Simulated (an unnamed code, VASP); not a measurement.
**One calculation of SiGe, two programs**

Contents of INCAR:

```
PREC = Accurate ; ENCUT = 410
EDIFF = 1E-6 ; ISMEAR = 0
SIGMA = 0.1 ; LREAL = F
LASPH = T ; NELM = 120
ALGO = Normal ; ISIF = 2
LWAVE = F ; LCHARG = F
LDIPOL = T ; IDIPOL = 3
DIPOL = 0.5 0.5 0.500 ; GGA = PE
NBANDS = 16 ; GGA_COMPAT = F
NELMDL = -8
```

Contents of KPOINTS:

```
Automatic mesh
0
Gamma
  6 6 1
```

Contents of POSCAR:

```
SiGe
1.0
    3.9201999949      0.0000000000      0.0000000000
   -1.9600999974      3.3949927835      0.0000000000
    0.0000000000      0.0000000000     28.0000000000
Si Ge
1 1
Direct
    0.3333333333      0.6666666667      0.5082500000
    0.6666666667      0.3333333333      0.4917500000
```

Input for the unnamed code:

```yaml
crystal:
  lattice:
    - [3.9201999949, 0.0, 0.0]
    - [-1.9600999974, 3.3949927835, 0.0]
    - [0.0, 0.0, 28.0]
  atoms:
    - { symbol: Si, position: [0.3333333333, 0.6666666667, 0.50825] }
    - { symbol: Ge, position: [0.6666666667, 0.3333333333, 0.49175] }
  periodic: [true, true, false]
basis:
  ecutwfc: 420
kpoints:
  mp_grid: { grid: [6, 6, 1] }
hamiltonian:
  xc: pbe
  pseudopotentials: { kind: paw, paw: { folder: soft_1 } }
scf:
  occupations: { method: gaussian, width: 0.1 }
output:
  forces: true
  stress: true
  eigenvalues: true
```

Alike in both runs: task single point; functional PBE; k mesh 6 × 6 × 1; occupations gaussian, width 0.1 eV; no spin polarisation.

|  | VASP | unnamed code |
| --- | --- | --- |
| version | VASP 6.6.1 | unnamed code |
| potentials or method | VASP PAW PBE potentials, release 64 (Si, Ge_d), cutoff 410 eV | scalar-relativistic, plane waves, PAW |
| valence electrons in the cell | 18 | 18 |

```tsv
	VASP	unnamed code	unnamed code less VASP
gap on the k mesh at the Fermi level (eV)	none	none	-
least direct gap on the mesh (eV)	0.00	0.00	+0.001
rms of the force components (eV/Å)	0.158	0.162	+0.0039
```

Atom by atom the forces differ by 0.004 eV/Å (rms over components). A gap of «none» marks a metal or a gap that the smearing closes. The functional is the same, so the differences come from potentials, cutoffs and numerics.

A gap of «none» marks a metal or a gap under the smearing width.

Cost of the runs:

- unnamed code: 7.1 s of wall time on 1 thread of an Intel Xeon Platinum 8259CL (Skylake/Cascade Lake), started by `dft run input.yaml --threads 1 --pin off --max-ram 3072MiB --backend cpu --events-out ev --progress --plain --runs-dir out`.

Each time is that of a single run on a host shared with other jobs, which can slow it. A time includes anything else that the run computed. The unnamed code was a development build.
